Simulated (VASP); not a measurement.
# ZnGeP2 (I-42d) in VASP: notebook

Aim: see how the results for ZnGeP2 move with the level of theory and the settings. Levels: r2SCAN, PBE. Tasks: single point, relaxation of cell and atoms.

Everything below comes from runs of VASP 6.6.1. Logs are shortened: lines on timing, memory, paths and dates and some standing lists are left out, and cuts for length are marked.

### Step 1. The cell of the first run

Symmetry: I-42d, No. 122, tetragonal system. Conventional cell: a = 5.447 Å, b = 5.447 Å, c = 10.731 Å, α = 90.00°, β = 90.00°, γ = 90.00°. Within 3.1 Å of Zn (site symmetry -4) lie 4 P at 2.36 Å. Within 3.1 Å of P (site symmetry 2) lie 2 Ge at 2.33 Å and 2 Zn at 2.36 Å. Within 3.1 Å of Ge (site symmetry -4) lie 4 P at 2.33 Å.

### Step 2. Single point, r2SCAN

Contents of POSCAR:

```
ZnGeP2
1.0
   -2.7233506278      2.7233506278      5.3655497236
    2.7233506278     -2.7233506278      5.3655497236
    2.7233506278      2.7233506278     -5.3655497236
Zn P Ge
2 4 2
Direct
    0.0000000000      0.0000000000      0.0000000000
    0.7500000000      0.2500000000      0.5000000000
    0.3750000000      0.3792093090      0.5042093090
    0.1292093090      0.6250000000      0.0042093090
    0.8750000000      0.8707906910      0.4957906910
    0.6207906910      0.1250000000     -0.0042093090
    0.5000000000      0.5000000000      0.0000000000
    0.2500000000      0.7500000000      0.5000000000
```

Contents of INCAR.step1:

```
PREC     = Accurate       # precision mode
ENCUT    = 550            # plane-wave cutoff, eV
ISMEAR   = -1             # smearing method
SIGMA    = 0.02           # smearing width, eV
LREAL    = False          # projectors in reciprocal space
LASPH    = True           # aspherical terms in the spheres
NELM     = 120            # most SCF steps
NBANDS   = 46             # bands
GGA      = PE             # functional
ALGO     = Normal         # electronic algorithm
EDIFF    = 1E-5           # SCF threshold, eV
LWAVE    = True           # write WAVECAR
LCHARG   = False          # write CHGCAR
GGA_COMPAT= False
```

Contents of INCAR.step2:

```
PREC     = Accurate       # precision mode
ENCUT    = 550            # plane-wave cutoff, eV
EDIFF    = 1E-6           # SCF threshold, eV
ISMEAR   = -1             # smearing method
SIGMA    = 0.02           # smearing width, eV
LREAL    = False          # projectors in reciprocal space
LASPH    = True           # aspherical terms in the spheres
NELM     = 120            # most SCF steps
ALGO     = Normal         # electronic algorithm
ISIF     = 2              # what is computed and relaxed
LWAVE    = False          # write WAVECAR
LCHARG   = False          # write CHGCAR
METAGGA  = R2SCAN         # meta-GGA
LMIXTAU  = True         
NBANDS   = 46             # bands
ISTART   = 1            
GGA_COMPAT= False
```

Contents of KPOINTS:

```
regular mesh
0
Gamma
  6 6 6
```

Potentials or basis: VASP PAW PBE potentials, release 64 (Zn, P, Ge_d).

On the command line:

```sh
> cat potpaw_PBE.64/Zn/POTCAR potpaw_PBE.64/P/POTCAR potpaw_PBE.64/Ge_d/POTCAR > POTCAR
> cp INCAR.step1 INCAR
> mpirun -np 1 vasp_std > vasp.out
> cp INCAR.step2 INCAR
> mpirun -np 1 vasp_std > vasp.out
```

OUTCAR:

```text
PREC = Accurate
   ENCUT = 550
   EDIFF = 1E-6
   ISMEAR = -1
   LREAL = False
   LASPH = True
   NELM = 120
   ISIF = 2
   METAGGA = R2SCAN
   ISTART = 1

 ion  position               nearest neighbor table
   1  0.000  0.000  0.000-   5 2.36   4 2.36   6 2.36   3 2.36
   2  0.750  0.250  0.500-   6 2.36   3 2.36   5 2.36   4 2.36
   3  0.375  0.379  0.504-   7 2.33   8 2.33   2 2.36   1 2.36
   4  0.129  0.625  0.004-   7 2.33   8 2.33   1 2.36   2 2.36
   5  0.875  0.871  0.496-   7 2.33   8 2.33   1 2.36   2 2.36
   6  0.621  0.125  0.996-   8 2.33   7 2.33   2 2.36   1 2.36
   7  0.500  0.500  0.000-   5 2.33   4 2.33   3 2.33   6 2.33
   8  0.250  0.750  0.500-   6 2.33   4 2.33   5 2.33   3 2.33

  LATTYP: Found a body centered tetragonal cell.
 ALAT       =     5.4467012556
 C/A-ratio  =     1.9702015851

  Lattice vectors:

 A1 = (  -2.7233506278,   2.7233506278,   5.3655497236)
 A2 = (   2.7233506278,  -2.7233506278,   5.3655497236)
 A3 = (   2.7233506278,   2.7233506278,  -5.3655497236)

Analysis of symmetry for initial positions (statically):
=====================================================================
 Subroutine PRICEL returns:
 Original cell was already a primitive cell.

 Routine SETGRP: Setting up the symmetry group for a
 body centered tetragonal supercell.

 Subroutine GETGRP returns: Found  8 space group operations
 (whereof  4 operations were pure point group operations)
 out of a pool of 16 trial point group operations.

The static configuration has the point symmetry S_4 .
 The point group associated with its full space group is D_2d.

Analysis of symmetry for dynamics (positions and initial velocities):
=====================================================================
 Subroutine PRICEL returns:
 Original cell was already a primitive cell.

 Routine SETGRP: Setting up the symmetry group for a
 body centered tetragonal supercell.

 Subroutine GETGRP returns: Found  8 space group operations
 (whereof  4 operations were pure point group operations)
 out of a pool of 16 trial point group operations.

The dynamic configuration has the point symmetry S_4 .
 The point group associated with its full space group is D_2d.

 Subroutine INISYM returns: Found  8 space group operations
 (whereof  4 operations are pure point group operations),
 and found     1 'primitive' translations

----------------------------------------------------------------------------------------

                                     Primitive cell

  volume of cell :     159.1774

  direct lattice vectors                    reciprocal lattice vectors
    -2.723350628  2.723350628  5.365549724     0.000000000  0.183597365  0.093187097
     2.723350628 -2.723350628  5.365549724     0.183597365  0.000000000  0.093187097
     2.723350628  2.723350628 -5.365549724     0.183597365  0.183597365  0.000000000

  length of vectors
     6.604725666  6.604725666  6.604725666     0.205892757  0.205892757  0.259645884

  position of ions in fractional coordinates (direct lattice)
     0.000000000  0.000000000  0.000000000
     0.750000000  0.250000000  0.500000000
     0.375000000  0.379209309  0.504209309
     0.129209309  0.625000000  0.004209309
     0.875000000  0.870790691  0.495790691
     0.620790691  0.125000000  0.995790691
     0.500000000  0.500000000  0.000000000
     0.250000000  0.750000000  0.500000000

  ion indices of the primitive-cell ions
   primitive index   ion index
                 1           1
                 2           2
                 3           3
                 4           4
                 5           5
                 6           6
                 7           7
                 8           8

----------------------------------------------------------------------------------------

 KPOINTS: regular mesh

Automatic generation of k-mesh.
 Grid dimensions read from file:
 generate k-points for:    6    6    6

 Generating k-lattice:

  Cartesian coordinates                     Fractional coordinates (reciprocal lattice)
     0.000000000  0.030599561  0.015531183     0.166666667  0.000000000 -0.000000000
     0.030599561  0.000000000  0.015531183     0.000000000  0.166666667 -0.000000000
     0.030599561  0.030599561  0.000000000     0.000000000  0.000000000  0.166666667

  Length of vectors
     0.034315460  0.034315460  0.043274314

  Shift w.r.t. Gamma in fractional coordinates (k-lattice)
     0.000000000  0.000000000  0.000000000

 Subroutine IBZKPT returns following result:
 ===========================================

 Found     30 irreducible k-points:

 Following reciprocal coordinates:
            Coordinates               Weight
  0.000000  0.000000  0.000000      1.000000
  0.166667  0.000000  0.000000      8.000000
  0.333333 -0.000000  0.000000      8.000000
  0.500000  0.000000  0.000000      4.000000
  0.166667  0.166667  0.000000      8.000000
  0.333333  0.166667  0.000000     16.000000
[... 16 lines left out ...]
 -0.333333 -0.333333  0.166667      8.000000
 -0.166667 -0.333333  0.166667      8.000000
 [... further k-points ...]
   k-points           NKPTS =     30   k-points in BZ     NKDIM =     30   number of bands    NBANDS=     46
   number of dos      NEDOS =    301   number of ions     NIONS =      8
   total plane-waves  NPLWV = 157464
   dimension x,y,z NGX =    54 NGY =   54 NGZ =   54
   dimension x,y,z NGXF=   108 NGYF=  108 NGZF=  108
   ions per type =               2   4   2
   NGX,Y,Z   is equivalent  to a cutoff of  13.59, 13.59, 13.59 a.u.
   NGXF,Y,Z  is equivalent  to a cutoff of  27.18, 27.18, 27.18 a.u.
 SYSTEM =  unknown system
   PREC   = accura    normal or accurate (medium, high low for compatibility)
   ISTART =      1    job   : 0-new  1-cont  2-samecut
   ICHARG =      0    charge: 1-file 2-atom 10-const
   ISPIN  =      1    spin polarized calculation?
   LNONCOLLINEAR =      F non collinear calculations
   LSORBIT =      F    spin-orbit coupling
   LASPH  =      T    aspherical Exc in radial PAW
   ENCUT  =  550.0 eV  40.42 Ry    6.36 a.u.  12.63 12.63 12.63*2*pi/ulx,y,z
   NELM   =    120;   NELMIN=  2; NELMDL=  0     # of ELM steps
   EDIFF  = 0.1E-05   stopping-criterion for ELM
   LREAL  =      F    real-space projection
[... 7 lines left out ...]
   TEBEG  =    0.0;   TEEND  =   0.0 temperature during run
   PSTRESS=    0.0 pullay stress
   NELECT =      72.0000    total number of electrons
   NUPDOWN=      -1.0000    fix difference up-down
   EMIN   =  10.00;   EMAX   =-10.00  energy-range for DOS
   EFERMI =   0.00;   METHOD = LEGACY
   ISMEAR =    -1;   SIGMA  =   0.02  broadening in eV -4-tet -1-fermi 0-gaus
   EFERMI_NEDOS =   21; number of points for ismear=-14 and -15
   IALGO  =     38    algorithm
   IMIX   =      4    mixing-type and parameters
     AMIX     =   0.40;   BMIX     =  1.00
     AMIX_MAG =   1.60;   BMIX_MAG =  1.00
  volume/ion in A,a.u.               =      19.90       134.27
  Fermi-wavevector in a.u.,A,eV,Ry     =   1.256681  2.374784 21.486978  1.579248
  Thomas-Fermi vector in A             =   2.390378
   LORBIT       =      0    0 simple, 1 ext, 2 COOP (PROOUT), +10 PAW based schemes
   METAGGA = R2SCAN    functional components
   LHFCALC =     F    Hartree Fock is set to
   AEXX    =    0.0000 exact exchange contribution
   IVDW    =     0    specifies the selected vdW correction
   LEPSILON=     F    determine dielectric tensor
   LRPA    =     F    only Hartree local field effects (RPA)
 non-spin polarized calculation
  energy-cutoff  :      550.00
  volume of cell :      159.18
 maximum number of plane-waves:      4701
 NGX is ok and might be reduce to    54
   NGX = 25   NGY = 25   NGZ = 25

 number of electron      72.0000015 magnetization

 Free energy of the ion-electron system (eV)
  ---------------------------------------------------
  ext. energy  EPLUGINS =         0.00000000
  ---------------------------------------------------
  free energy    TOTEN  =       -83.76565335 eV

  energy without entropy =      -83.76565335  energy(sigma->0) =      -83.76565335

 E-fermi :   4.6105     XC(G=0): -10.5510

 val. band max:        4.2052702342   @ k =   0.0000   0.0000   0.0000
 cond. band min:       5.7075349880   @ k =   0.5000   0.5000   0.5000
 fundamental gap:      1.5022647538
 Fermi energy:         4.6104979976

 k-point     1 :       0.0000    0.0000    0.0000
  band No.  band energies     occupation
      1     -21.3651      2.00000
      2     -21.3637      2.00000
      3     -21.3637      2.00000
      4     -21.3583      2.00000
      5     -21.3516      2.00000
      6     -21.3516      2.00000
[... 38 lines left out ...]
     45       9.5893      0.00000
     46       9.6452      0.00000

 k-point     2 :       0.1667    0.0000    0.0000
  band No.  band energies     occupation
      1     -21.3652      2.00000
      2     -21.3637      2.00000
      3     -21.3632      2.00000
      4     -21.3583      2.00000
      5     -21.3524      2.00000
      6     -21.3514      2.00000
[... 38 lines left out ...]
     45       9.4398      0.00000
     46      10.1592      0.00000

 k-point     3 :       0.3333   -0.0000    0.0000
  band No.  band energies     occupation
      1     -21.3651      2.00000
      2     -21.3641      2.00000
      3     -21.3623      2.00000
      4     -21.3580      2.00000
      5     -21.3543      2.00000
      6     -21.3508      2.00000
[... 1018 lines left out ...]
     45       9.5093      0.00000
     46      10.3110      0.00000

 k-point    24 :      -0.1667   -0.3333    0.1667
  band No.  band energies     occupation
      1     -21.3647      2.00000
      2     -21.3645      2.00000
      3     -21.3637      2.00000
      4     -21.3591      2.00000
      5     -21.3515      2.00000
      6     -21.3506      2.00000
[... 38 lines left out ...]
     45       9.1261      0.00000
     46       9.6475      0.00000

 [... further k-points ...]

------------------------ aborting loop because EDIFF is reached ----------------------------------------

  FORCE on cell =-STRESS in cart. coord.  units (eV):
  Direction    XX          YY          ZZ          XY          YZ          ZX
  --------------------------------------------------------------------------------------
  -------------------------------------------------------------------------------------
  Total       -0.1007459     -0.1007459     -0.0988594      0.0000000      0.0000000      0.0000000
  in kB       -1.0140438     -1.0140438     -0.9950556      0.0000000      0.0000000      0.0000000
  external PRESSURE =      -1.0077144 kB  Pullay stress =       0.0000000 kB

 VOLUME and BASIS-vectors are now :
 -----------------------------------------------------------------------------
  energy-cutoff  :      550.00
  volume of cell :      159.18
      direct lattice vectors                 reciprocal lattice vectors
    -2.723350628  2.723350628  5.365549724     0.000000000  0.183597365  0.093187097
     2.723350628 -2.723350628  5.365549724     0.183597365  0.000000000  0.093187097
     2.723350628  2.723350628 -5.365549724     0.183597365  0.183597365  0.000000000

 POSITION                                       TOTAL-FORCE (eV/Angst)
 -----------------------------------------------------------------------------------
      0.00000      0.00000      0.00000         0.000000     -0.000000      0.000000
      0.00000      2.72335      2.68277        -0.000000     -0.000000     -0.000000
      1.38460      1.36168      1.34139         0.012029     -0.000000     -0.000000
      1.36168     -1.33875      4.02416        -0.000000      0.012029     -0.000000
      1.33875      1.36168      6.70694        -0.012029     -0.000000      0.000000
      1.36168      4.06210     -1.34139         0.000000     -0.012029      0.000000
      0.00000      0.00000      5.36555         0.000000     -0.000000      0.000000
      2.72335      0.00000      2.68277         0.000000     -0.000000     -0.000000
 -----------------------------------------------------------------------------------
    total drift:                               -0.000001     -0.000001     -0.000000

  FREE ENERGIE OF THE ION-ELECTRON SYSTEM (eV)
  ---------------------------------------------------
  free  energy   TOTEN  =       -83.7656533494 eV

  energy  without entropy=      -83.7656533494  energy(sigma->0) =      -83.76565335
```

Run time: 13 min. Hardware: 1 thread of Intel Xeon 6975P-C (Granite Rapids), shared host; peak memory 0.55 GiB.

What came out:

| Property | Result |
| --- | --- |
| Free energy | -83.7657 eV |
| Pressure | -0.1 GPa |
| Largest force | 0.012 eV/Å |
| Band gap on the k mesh | 1.50 eV (least direct gap 1.63 eV) |

Forces in eV/Å, atoms in the order of the input:
```
Zn   0.000  0.000  0.000
Zn   0.000  0.000  0.000
P    0.012  0.000  0.000
P    0.000  0.012  0.000
P   -0.012  0.000  0.000
P    0.000 -0.012  0.000
Ge   0.000  0.000  0.000
Ge   0.000  0.000  0.000
```

Levels at points of the mesh, in eV from the valence-band top:
| k point | band 34 | band 35 | band 36 | band 37 | band 38 | band 39 |
| --- | --- | --- | --- | --- | --- | --- |
| (0.00, 0.00, 0.00) | -0.08 | -0.08 | 0.00 | 1.63 | 1.84 | 1.91 |
| (0.50, 0.00, 0.00) | -1.93 | -1.70 | -0.99 | 2.69 | 2.81 | 3.09 |
| (0.50, 0.50, 0.00) | -1.25 | -0.78 | -0.78 | 1.56 | 1.56 | 3.38 |
| (0.50, 0.50, 0.50) | -2.01 | -1.41 | -1.41 | 1.50 | 1.50 | 1.73 |

Caveat: the PAW data sets were made with another functional, which shifts forces and pressure a little.

[end of part 1 of 2]
